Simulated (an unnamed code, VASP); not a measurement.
**Two plane-wave programs on TaN**

File POSCAR:

```
TaN
1.0
    2.9379988584     -0.0881399658      0.0000000000
   -1.5453308786      2.5884516306      0.0000000000
    0.0000000000      0.0000000000      2.8830000000
Ta N
1 1
Direct
    0.3333333333      0.6666666667      0.5000000000
    0.0000000000      0.0000000000      0.0000000000
```

INCAR.step1

```
SYSTEM = TaN
ALGO     = Normal         ! electronic algorithm
EDIFF    = 1E-4           ! SCF threshold, eV
ENCUT    = 520            ! plane-wave cutoff, eV
GGA      = PE             ! functional
ISMEAR   = 0              ! smearing method
LASPH    = .True.         ! aspherical terms in the spheres
LCHARG   = .False.        ! write CHGCAR
LREAL    = .False.        ! projectors in reciprocal space
LWAVE    = .True.         ! write WAVECAR
NBANDS   = 15             ! bands
NELM     = 80             ! most SCF steps
PREC     = Accurate       ! precision mode
SIGMA    = 0.15           ! smearing width, eV
```

The input INCAR.step2:

```
SYSTEM = TaN
ALGO     = Normal         ! electronic algorithm
EDIFF    = 1E-6           ! SCF threshold, eV
ENCUT    = 520            ! plane-wave cutoff, eV
ISIF     = 2              ! what is computed and relaxed
ISMEAR   = 0              ! smearing method
ISTART   = 1            
LASPH    = .True.         ! aspherical terms in the spheres
LCHARG   = .False.        ! write CHGCAR
LMIXTAU  = .True.       
LREAL    = .False.        ! projectors in reciprocal space
LWAVE    = .False.        ! write WAVECAR
METAGGA  = R2SCAN         ! meta-GGA
NBANDS   = 15             ! bands
NELM     = 80             ! most SCF steps
PREC     = Accurate       ! precision mode
SIGMA    = 0.15           ! smearing width, eV
```

Contents of KPOINTS:

```
k-points
0
Gamma
  18 18 16
  0 0 0
```

Input for the unnamed code:

```yaml
crystal:
  lattice:
    - [2.9379988584, -0.0881399658, 0.0]
    - [-1.5453308786, 2.5884516306, 0.0]
    - [0.0, 0.0, 2.883]
  atoms:
    - { symbol: Ta, position: [0.3333333333, 0.6666666667, 0.5] }
    - { symbol: "N", position: [0.0, 0.0, 0.0] }
basis:
  ecutwfc: 500
kpoints:
  mp_grid: { grid: [18, 18, 16] }
hamiltonian:
  xc: r2scan
scf:
  occupations: { method: gaussian, width: 0.15 }
output:
  forces: true
  stress: true
  eigenvalues: true
```

Change from the starting cell: strain -0.0600 x Voigt [0, 0, 0, 0, 0, 1], atoms carried along.

Alike in both runs: task single point; functional r2SCAN; k mesh 18 × 18 × 16; occupations gaussian, width 0.15 eV; no spin polarisation.

|  | VASP | unnamed code |
| --- | --- | --- |
| version | VASP 6.6.1 | unnamed code |
| potentials or method | VASP PAW PBE potentials, release 64 (Ta_pv, N) | scalar-relativistic, plane waves, PAW |
| plane-wave cutoff (eV) | 520 | 500 |
| valence electrons in the cell | 16 | 18 |

|  | VASP | unnamed code | unnamed code less VASP |
| --- | --- | --- | --- |
| gap on the k mesh at the Fermi level (eV) | none | none | - |
| pressure (GPa) | 2.4 | 0.8 | -1.61 |
| traceless stress, the component that is largest in VASP (GPa) | 14.82 | 14.82 | -0.001 |
| rms of the force components (eV/Å) | 0.055 | 0.051 | -0.0043 |

VASP's potentials were made for PBE, not for r2SCAN. Atom by atom the forces differ by 0.004 eV/Å (rms over components). A gap of «none» marks a metal or a gap that the smearing closes. VASP's potentials hold 16 valence electrons a cell and the unnamed code's 18, so a difference there can come from the potentials and not from the codes.

Neither program's run includes spin-orbit coupling.

Time and hardware:

|  | unnamed code | VASP |
| --- | --- | --- |
| wall time | 36 s | not given |
| run on | 1 thread | 1 core |
| processor | Intel Xeon 6975P-C (Granite Rapids) | Intel Xeon 6975P-C (Granite Rapids) |
| launch command | `dft run input.yaml --threads 1 --pin off --max-ram 2560MiB --backend cpu --events-out ev --progress --plain --runs-dir out` | `mpirun -np 1 vasp_std > vasp.out` |

Each run was timed once on a shared host, so it is rough. A time includes anything else that the run computed. The unnamed code was a development build.
